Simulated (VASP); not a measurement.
Set up this calculation in VASP 6.6.1, as the native input.

```
Task                   : single point
Functional             : PBE
Potentials or basis    : VASP PAW PBE potentials, release 64 (In_d, P)
Cutoff                 : 520 eV
k mesh                 : 4 × 4 × 4
Occupations            : fermi-dirac, width 0.05 eV
Spin                   : no spin polarisation
Dipole correction      : no
Further INCAR settings : ALGO = Normal; EDIFF = 1e-06; NBANDS = 16
```

The structure of InP (zinc blende type) lies in POSCAR:

```
InP
1.0
    0.0000000000      2.9800000000      2.9800000000
    2.9800000000      0.0000000000      2.9800000000
    2.9800000000      2.9800000000      0.0000000000
In P
1 1
Direct
    0.0058122510      0.0058122510      0.0058122510
    0.2500000000      0.2500000000      0.2500000000
```

One way to write it, as run:

INCAR

```
SYSTEM = InP
ALGO = Normal
EDIFF = 1E-6
ENCUT = 520
GGA = PE
ISIF = 2
ISMEAR = -1
LASPH = .TRUE.
LCHARG = .FALSE.
LREAL = .FALSE.
LWAVE = .FALSE.
NBANDS = 16
NELM = 60
PREC = Accurate
SIGMA = 0.05
```

KPOINTS

```
k-points
0
G
  4 4 4
  0 0 0
```

Potentials or basis: VASP PAW PBE potentials, release 64 (In_d, P).

The run is started by

```console
$ cat potpaw_PBE.64/In_d/POTCAR potpaw_PBE.64/P/POTCAR > POTCAR
$ mpirun -np 1 vasp_std > vasp.out
```

It gave:

```
Pressure               : 0.2 GPa
Largest force          : 0.481 eV/Å
Band gap on the k mesh : 0.36 eV, direct
```

Caveat: the k points lie up to 0.46 Å⁻¹ apart; spin-orbit coupling is left out, which moves the levels of the heavy elements.

It took 4.6 s on 1 thread of Intel(R) Xeon(R) 6975P-C (Granite Rapids) (shared host), peak memory 0.17 GiB.
